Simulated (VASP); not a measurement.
# C (R-3m) in VASP: single point with PBEsol+D3(BJ)

Aim: the single point of C with PBEsol+D3(BJ).

Everything below comes from runs of VASP 6.6.1. Logs are shortened: lines on timing, memory, paths and dates and some standing lists are left out, and cuts for length are marked.

### 1 The cell of the first run

The structure is trigonal, space group R-3m (No. 166). The conventional cell has a = 2.507 Å, b = 2.507 Å, c = 30.950 Å, α = 90.00°, β = 90.00°, γ = 120.00°. C (site symmetry 3m) has 4 C at 1.54 Å within 2.0 Å. Within 2.0 Å of C (site symmetry 3m) lie 4 C at 1.54 Å. C (site symmetry 3m) has 4 C at 1.54 Å within 2.0 Å. C (site symmetry 3m) has 4 C at 1.54 to 1.56 Å within 2.0 Å. C (site symmetry 3m) has 4 C at 1.54 to 1.56 Å within 2.0 Å.

### 2 Single point, PBEsol+D3(BJ)

Input file INCAR:

```
PREC = Accurate
ENCUT = 520
EDIFF = 1E-7
ISMEAR = 0
SIGMA = 0.02
LREAL = False
LASPH = True
NELM = 80
ALGO = Normal
ISIF = 2
LWAVE = False
LCHARG = False
GGA = PS
IVDW = 12
NBANDS = 31
```

Input file KPOINTS:

```
regular mesh
0
Gamma
  12 12 12
```

Input file POSCAR:

```
C
1.0
    1.2534231687      0.7236642039     10.3165783492
   -1.2534231687      0.7236642039     10.3165783492
    0.0000000000     -1.4473284077     10.3165783492
C
10
Direct
    0.0248215789      0.0248215789      0.0248215789
    0.9751784211      0.9751784211      0.9751784211
    0.1086886328      0.1086886328      0.1086886328
    0.8913113672      0.8913113672      0.8913113672
    0.1583653670      0.1583653670      0.1583653670
    0.8416346330      0.8416346330      0.8416346330
    0.3748636560      0.3748636560      0.3748636560
    0.6251363440      0.6251363440      0.6251363440
    0.4253184939      0.4253184939      0.4253184939
    0.5746815061      0.5746815061      0.5746815061
```

Potentials or basis: VASP PAW PBE potentials, release 64 (C).

On the command line:

```console
$ cat potpaw_PBE.64/C/POTCAR > POTCAR
$ mpirun -np 1 vasp_std > vasp.out
```

OUTCAR:

```text
PREC = Accurate
   ENCUT = 520
   EDIFF = 1E-7
   ISMEAR = 0
   LREAL = False
   LASPH = True
   NELM = 80
   ISIF = 2
   GGA = PS
   IVDW = 12
 IVDW          = 12

 ion  position               nearest neighbor table
   1  0.025  0.025  0.025-   2 1.54   7 1.54   7 1.54   7 1.54
   2  0.975  0.975  0.975-   1 1.54   8 1.54   8 1.54   8 1.54
   3  0.109  0.109  0.109-   9 1.54   9 1.54   9 1.54   5 1.54
   4  0.891  0.891  0.891-  10 1.54  10 1.54  10 1.54   6 1.54
   5  0.158  0.158  0.158-   6 1.54   6 1.54   6 1.54   3 1.54
   6  0.842  0.842  0.842-   5 1.54   5 1.54   5 1.54   4 1.54
   7  0.375  0.375  0.375-   1 1.54   1 1.54   1 1.54   9 1.56
   8  0.625  0.625  0.625-   2 1.54   2 1.54   2 1.54  10 1.56
   9  0.425  0.425  0.425-   3 1.54   3 1.54   3 1.54   7 1.56
  10  0.575  0.575  0.575-   4 1.54   4 1.54   4 1.54   8 1.56

  LATTYP: Found a trigonal (rhomboedric) cell.
 ALAT       =    10.4176076119
 COS(alpha) =     0.9710472753

  Lattice vectors:

 A1 = (   1.2534231687,   0.7236642039,  10.3165783492)
 A2 = (  -1.2534231687,   0.7236642039,  10.3165783492)
 A3 = (   0.0000000000,  -1.4473284077,  10.3165783492)

Analysis of symmetry for initial positions (statically):
=====================================================================
 Subroutine PRICEL returns:
 Original cell was already a primitive cell.

 Routine SETGRP: Setting up the symmetry group for a
 trigonal (rhombohedral) supercell.

 Subroutine GETGRP returns: Found 12 space group operations
 (whereof 12 operations were pure point group operations)
 out of a pool of 12 trial point group operations.

The static configuration has the point symmetry D_3d.

Analysis of symmetry for dynamics (positions and initial velocities):
=====================================================================
 Subroutine PRICEL returns:
 Original cell was already a primitive cell.

 Routine SETGRP: Setting up the symmetry group for a
 trigonal (rhombohedral) supercell.

 Subroutine GETGRP returns: Found 12 space group operations
 (whereof 12 operations were pure point group operations)
 out of a pool of 12 trial point group operations.

The dynamic configuration has the point symmetry D_3d.

 Subroutine INISYM returns: Found 12 space group operations
 (whereof 12 operations are pure point group operations),
 and found     1 'primitive' translations

----------------------------------------------------------------------------------------

                                     Primitive cell

  volume of cell :      56.1464

  direct lattice vectors                    reciprocal lattice vectors
     1.253423169  0.723664204 10.316578349     0.398907578  0.230309397  0.032310454
    -1.253423169  0.723664204 10.316578349    -0.398907578  0.230309397  0.032310454
     0.000000000 -1.447328408 10.316578349     0.000000000 -0.460618795  0.032310454

  length of vectors
    10.417607612 10.417607612 10.417607612     0.461750625  0.461750625  0.461750625

  position of ions in fractional coordinates (direct lattice)
     0.024821579  0.024821579  0.024821579
     0.975178421  0.975178421  0.975178421
     0.108688633  0.108688633  0.108688633
     0.891311367  0.891311367  0.891311367
     0.158365367  0.158365367  0.158365367
     0.841634633  0.841634633  0.841634633
     0.374863656  0.374863656  0.374863656
     0.625136344  0.625136344  0.625136344
     0.425318494  0.425318494  0.425318494
     0.574681506  0.574681506  0.574681506

  ion indices of the primitive-cell ions
   primitive index   ion index
                 1           1
                 2           2
                 3           3
                 4           4
                 5           5
                 6           6
                 7           7
                 8           8
                 9           9
                10          10

----------------------------------------------------------------------------------------

 KPOINTS: regular mesh

Automatic generation of k-mesh.
 Grid dimensions read from file:
 generate k-points for:   12   12   12

 Generating k-lattice:

  Cartesian coordinates                     Fractional coordinates (reciprocal lattice)
     0.033242298  0.019192450  0.002692538     0.083333333 -0.000000000 -0.000000000
    -0.033242298  0.019192450  0.002692538    -0.000000000  0.083333333 -0.000000000
     0.000000000 -0.038384900  0.002692538    -0.000000000 -0.000000000  0.083333333

  Length of vectors
     0.038479219  0.038479219  0.038479219

  Shift w.r.t. Gamma in fractional coordinates (k-lattice)
     0.000000000  0.000000000  0.000000000

 Subroutine IBZKPT returns following result:
 ===========================================

 Found    189 irreducible k-points:

 Following reciprocal coordinates:
            Coordinates               Weight
  0.000000  0.000000  0.000000      1.000000
  0.083333 -0.000000  0.000000      6.000000
  0.166667  0.000000  0.000000      6.000000
  0.250000  0.000000  0.000000      6.000000
  0.333333  0.000000  0.000000      6.000000
  0.416667  0.000000  0.000000      6.000000
[... 16 lines left out ...]
  0.500000  0.166667  0.000000     12.000000
 -0.416667  0.166667  0.000000     12.000000
 [... further k-points ...]
   k-points           NKPTS =    189   k-points in BZ     NKDIM =    189   number of bands    NBANDS=     31
   number of dos      NEDOS =    301   number of ions     NIONS =     10
   total plane-waves  NPLWV = 512000
   dimension x,y,z NGX =    80 NGY =   80 NGZ =   80
   dimension x,y,z NGXF=   160 NGYF=  160 NGZF=  160
   ions per type =              10
   NGX,Y,Z   is equivalent  to a cutoff of  12.77, 12.77, 12.77 a.u.
   NGXF,Y,Z  is equivalent  to a cutoff of  25.53, 25.53, 25.53 a.u.
 SYSTEM =  unknown system
   PREC   = accura    normal or accurate (medium, high low for compatibility)
   ISTART =      0    job   : 0-new  1-cont  2-samecut
   ICHARG =      2    charge: 1-file 2-atom 10-const
   ISPIN  =      1    spin polarized calculation?
   LNONCOLLINEAR =      F non collinear calculations
   LSORBIT =      F    spin-orbit coupling
   LASPH  =      T    aspherical Exc in radial PAW
   ENCUT  =  520.0 eV  38.22 Ry    6.18 a.u.  19.37 19.37 19.37*2*pi/ulx,y,z
   NELM   =     80;   NELMIN=  2; NELMDL= -5     # of ELM steps
   EDIFF  = 0.1E-06   stopping-criterion for ELM
   LREAL  =      F    real-space projection
   EDIFFG = 0.1E-05   stopping-criterion for IOM
   NSW    =      0    number of steps for IOM
   IBRION =     -1    ionic relax: 0-MD 1-quasi-New 2-CG
   NFREE  =      0    steps in history (QN), initial steepest desc. (CG)
   ISIF   =      2    stress and relaxation
   ISYM   =      2    0-nonsym 1-usesym 2-fastsym
   POTIM  = 0.5000    time-step for ionic-motion
   TEBEG  =    0.0;   TEEND  =   0.0 temperature during run
   PSTRESS=    0.0 pullay stress
   NELECT =      40.0000    total number of electrons
   NUPDOWN=      -1.0000    fix difference up-down
   EMIN   =  10.00;   EMAX   =-10.00  energy-range for DOS
   EFERMI =   0.00;   METHOD = LEGACY
   ISMEAR =     0;   SIGMA  =   0.02  broadening in eV -4-tet -1-fermi 0-gaus
   EFERMI_NEDOS =   21; number of points for ismear=-14 and -15
   IALGO  =     38    algorithm
   IMIX   =      4    mixing-type and parameters
     AMIX     =   0.40;   BMIX     =  1.00
     AMIX_MAG =   1.60;   BMIX_MAG =  1.00
  volume/ion in A,a.u.               =       5.61        37.89
  Fermi-wavevector in a.u.,A,eV,Ry     =   1.462135  2.763035 29.087077  2.137840
  Thomas-Fermi vector in A             =   2.578385
   LORBIT       =      0    0 simple, 1 ext, 2 COOP (PROOUT), +10 PAW based schemes
   GGA     = PS    functional components
   LHFCALC =     F    Hartree Fock is set to
   AEXX    =    0.0000 exact exchange contribution
   IVDW    =    12    specifies the selected vdW correction
   LEPSILON=     F    determine dielectric tensor
   LRPA    =     F    only Hartree local field effects (RPA)
 non-spin polarized calculation
 Gauss-broadening in eV      SIGMA  =   0.02
  energy-cutoff  :      520.00
  volume of cell :       56.15
 maximum number of plane-waves:      1538
 NGX is ok and might be reduce to    80

 number of electron      39.9999997 magnetization

 Free energy of the ion-electron system (eV)
  ---------------------------------------------------
  ext. energy  EPLUGINS =         0.00000000
  ---------------------------------------------------
  free energy    TOTEN  =       -96.18226597 eV

  energy without entropy =      -96.18226597  energy(sigma->0) =      -96.18226597

 E-fermi :  10.0795     XC(G=0): -13.4810

 val. band max:        9.9674746135   @ k =   0.0000   0.0000   0.0000
 cond. band min:      14.3458452343   @ k =  -0.3333  -0.3333   0.0833
 fundamental gap:      4.3783706208
 Fermi energy:        10.0794730616

 k-point     1 :       0.0000    0.0000    0.0000
  band No.  band energies     occupation
      1     -11.8139      2.00000
      2     -10.7474      2.00000
      3     -10.6749      2.00000
      4      -7.5494      2.00000
      5      -7.5290      2.00000
      6      -1.7583      2.00000
[... 23 lines left out ...]
     30      18.4886      0.00000
     31      18.5186      0.00000

 k-point     2 :       0.0833   -0.0000    0.0000
  band No.  band energies     occupation
      1     -11.6396      2.00000
      2     -10.6093      2.00000
      3     -10.4682      2.00000
      4      -7.4853      2.00000
      5      -7.2661      2.00000
      6      -1.7575      2.00000
[... 23 lines left out ...]
     30      18.4470      0.00000
     31      18.8968      0.00000

 k-point     3 :       0.1667    0.0000    0.0000
  band No.  band energies     occupation
      1     -11.1188      2.00000
      2     -10.1492      2.00000
      3      -9.8979      2.00000
      4      -7.1031      2.00000
      5      -6.6729      2.00000
      6      -1.4794      2.00000
[... 23 lines left out ...]
     30      19.0248      0.00000
     31      19.7439      0.00000

 k-point     4 :       0.2500    0.0000    0.0000
  band No.  band energies     occupation
      1     -10.2577      2.00000
      2      -9.3545      2.00000
      3      -8.9912      2.00000
      4      -6.4003      2.00000
      5      -5.7743      2.00000
      6      -0.9760      2.00000
[... 23 lines left out ...]
     30      19.9834      0.00000
     31      20.1184      0.00000

 k-point     5 :       0.3333    0.0000    0.0000
  band No.  band energies     occupation
      1      -9.0706      2.00000
      2      -8.2382      2.00000
      3      -7.7711      2.00000
      4      -5.4009      2.00000
      5      -4.6182      2.00000
      6      -1.1161      2.00000
[... 23 lines left out ...]
     30      20.6422      0.00000
     31      20.8250      0.00000
[... 542 lines left out ...]
     30      20.4597      0.00000
     31      20.8593      0.00000

 k-point    22 :       0.4167    0.1667    0.0000
  band No.  band energies     occupation
      1      -8.5442      2.00000
      2      -7.8942      2.00000
      3      -7.0827      2.00000
      4      -5.2385      2.00000
      5      -3.8738      2.00000
      6      -1.1273      2.00000
[... 23 lines left out ...]
     30      20.4056      0.00000
     31      21.0590      0.00000

 k-point    23 :       0.5000    0.1667    0.0000
  band No.  band energies     occupation
      1      -7.0861      2.00000
      2      -6.5135      2.00000
      3      -5.6655      2.00000
      4      -4.1125      2.00000
      5      -3.1721      2.00000
      6      -2.4744      2.00000
[... 23 lines left out ...]
     30      20.4849      0.00000
     31      20.7209      0.00000

 k-point    24 :      -0.4167    0.1667    0.0000
  band No.  band energies     occupation
      1      -5.7807      2.00000
      2      -5.4256      2.00000
      3      -5.0313      2.00000
      4      -4.1349      2.00000
      5      -3.9328      2.00000
      6      -3.1003      2.00000
[... 23 lines left out ...]
     30      20.5499      0.00000
     31      20.8193      0.00000

 [... further k-points ...]

------------------------ aborting loop because EDIFF is reached ----------------------------------------

 Edisp (eV)   -1.30934

 E8    (eV) :    -0.6341

  FORCE on cell =-STRESS in cart. coord.  units (eV):
  Direction    XX          YY          ZZ          XY          YZ          ZX
  --------------------------------------------------------------------------------------
  -------------------------------------------------------------------------------------
  Total      -0.93779    -0.93779    -0.95875     0.00000    -0.00000     0.00000
  in kB     -26.76042   -26.76042   -27.35872     0.00000    -0.00000     0.00000
  external pressure =      -26.96 kB  Pullay stress =        0.00 kB

 VOLUME and BASIS-vectors are now :
 -----------------------------------------------------------------------------
  energy-cutoff  :      520.00
  volume of cell :       56.15
      direct lattice vectors                 reciprocal lattice vectors
     1.253423169  0.723664204 10.316578349     0.398907578  0.230309397  0.032310454
    -1.253423169  0.723664204 10.316578349    -0.398907578  0.230309397  0.032310454
     0.000000000 -1.447328408 10.316578349     0.000000000 -0.460618795  0.032310454

 POSITION                                       TOTAL-FORCE (eV/Angst)
 -----------------------------------------------------------------------------------
      0.00000      0.00000      0.76822         0.000000      0.000000      0.000241
      0.00000      0.00000     30.18151         0.000000     -0.000000     -0.000241
      0.00000      0.00000      3.36388         0.000000     -0.000000     -0.000130
      0.00000      0.00000     27.58585         0.000000      0.000000      0.000130
      0.00000      0.00000      4.90137         0.000000     -0.000000     -0.000622
      0.00000      0.00000     26.04837         0.000000      0.000000      0.000622
      0.00000      0.00000     11.60193         0.000000      0.000000      0.005536
      0.00000      0.00000     19.34780         0.000000     -0.000000     -0.005536
      0.00000      0.00000     13.16349         0.000000     -0.000000     -0.005266
      0.00000      0.00000     17.78624         0.000000      0.000000      0.005266
 -----------------------------------------------------------------------------------
    total drift:                                0.000000      0.000000      0.000000

  FREE ENERGIE OF THE ION-ELECTRON SYSTEM (eV)
  ---------------------------------------------------
  free  energy   TOTEN  =       -97.4916084024 eV

  energy  without entropy=      -97.4916084024  energy(sigma->0) =      -97.49160840
```

It took 40 min on 1 thread of Intel Xeon 6975P-C (Granite Rapids), shared host; peak memory 0.95 GiB.

What came out:

```
Free energy                : -97.4916 eV
Pressure                   : -2.7 GPa
Largest force              : 0.006 eV/Å
Band gap on the k mesh     : 4.38 eV (least direct gap 5.32 eV)
Dispersion energy per atom : -0.131 eV
```

Forces in eV/Å, atoms in the order of the input:
```
C    0.000  0.000  0.000
C    0.000  0.000  0.000
C    0.000  0.000  0.000
C    0.000  0.000  0.000
C    0.000  0.000 -0.001
C    0.000  0.000  0.001
C    0.000  0.000  0.006
C    0.000  0.000 -0.006
C    0.000  0.000 -0.005
C    0.000  0.000  0.005
```

Levels at points of the mesh, in eV from the valence-band top:
```tsv
k point	band 18	band 19	band 20	band 21	band 22	band 23
(0.00, 0.00, 0.00)	-0.19	0.00	0.00	5.32	5.32	5.47
(0.50, 0.00, 0.00)	-4.48	-3.62	-2.97	4.72	4.72	6.13
(0.50, 0.50, 0.00)	-4.16	-3.46	-3.45	4.50	5.35	5.41
(0.50, 0.50, 0.50)	-0.48	-0.43	-0.43	5.81	5.81	5.92
```

Caveat: three body term missing; the PAW data sets were made with another functional, which shifts forces and pressure a little. A k mesh can miss the band edges.
